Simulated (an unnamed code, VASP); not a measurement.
# W in VASP and in the unnamed code

```
W
1.0
    -1.51744    1.51744    1.63723
     1.51744   -1.51744    1.63723
     1.51744    1.51744   -1.63723
W
1
Direct
  0.00000 0.00000 0.00000
```

Change from the starting cell: strain -0.050 along x and y, +0.025 along z, atoms carried along.

Alike in both runs: task single point; functional PBEsol; k mesh 20 × 20 × 20; occupations gaussian, width 0.15 eV; no spin polarisation.

|  | VASP | unnamed code |
| --- | --- | --- |
| version | VASP 6.6.1 | unnamed code |
| potentials or method | VASP PAW PBE potentials, release 64 (W_sv) | scalar-relativistic, plane waves, PAW |
| plane-wave cutoff (eV) | 520 | 420 |
| valence electrons in the cell | 14 | 14 |

VASP gave:

| Item | Value |
| --- | --- |
| gap on the k mesh at the Fermi level (eV) | none |
| pressure (GPa) | 15.6 |
| traceless stress, the component that is largest in VASP (GPa) | -16.74 |

Question: Estimate the unnamed code's values.

Answer: gap on the k mesh at the Fermi level (eV): none; pressure (GPa): 14.8; traceless stress, the component that is largest in VASP (GPa): -16.75.

VASP's potentials were made for PBE, not for PBEsol. A gap of «none» marks a metal or a gap that the smearing closes. With one functional, cell and mesh, what is left measures potentials, basis and numerics.

Neither program's run includes spin-orbit coupling.

How long it took:

- unnamed code: 5.1 s of wall time on 1 thread of an Intel Xeon Platinum 8488C (Sapphire Rapids), started by `dft run input.yaml --threads 1 --pin off --max-ram 2560MiB --backend cpu --events-out ev --progress --plain --runs-dir out`.

Each run was timed once on a shared host, so it is rough. A run may also have computed things that aren't shown. The unnamed code was a development build.
